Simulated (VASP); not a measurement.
Set up this calculation in VASP 6.6.1, as the native input.

```yaml
Task: single point
Functional: PBE
Potentials_or_basis: VASP PAW PBE potentials, release 64 (Mg, Zn, O)
Cutoff: 520 eV
k_mesh: 4 × 4 × 4
Occupations: gaussian, width 0.1 eV
Spin: no spin polarisation
Dipole_correction: no
Further_INCAR_settings: ALGO = Normal; EDIFF = 1e-06; NBANDS = 41
```

The structure of MgZn3O4 lies in POSCAR:

```
MgZn3O4
1.0
    4.5982569100      0.0000000000      0.0000000000
    0.0000000000      4.5982569100      0.0000000000
    0.0000000000      0.0000000000      4.5982569100
Mg Zn O
1 3 4
Direct
    0.0000000000      0.0000000000      0.0000000000
    0.5000000000      0.0000000000      0.5000000000
    0.5000000000      0.5000000000      0.0000000000
    0.0000000000      0.5000000000      0.5000000000
    0.0000000000      0.5000000000      0.0000000000
    0.5000000000      0.5000000000      0.5000000000
    0.0000000000      0.0000000000      0.5000000000
    0.5000000000      0.0000000000      0.0000000000
```

The input as run:

INCAR

```
ALGO = Normal ; EDIFF = 1E-6
ENCUT = 520 ; GGA = PE
ISIF = 2 ; ISMEAR = 0
LASPH = T ; LCHARG = T
LELF = T ; LREAL = F
LVHAR = T ; LWAVE = F
NBANDS = 41 ; NELM = 80
PREC = Accurate ; SIGMA = 0.1
```

KPOINTS

```
k-points
0
Gamma
  4 4 4
```

Potentials or basis: VASP PAW PBE potentials, release 64 (Mg, Zn, O).

Run with:

```sh
$ cat potpaw_PBE.64/Mg/POTCAR potpaw_PBE.64/Zn/POTCAR potpaw_PBE.64/O/POTCAR > POTCAR
$ mpirun -np 1 vasp_std > vasp.out
```

It gave:

- Pressure: -20.1 GPa
- Band gap on the k mesh: 0.23 eV, indirect (least direct gap 0.92 eV)

It took 50 s on 1 thread of Intel(R) Xeon(R) Platinum 8488C (Sapphire Rapids) (shared host), peak memory 0.21 GiB.
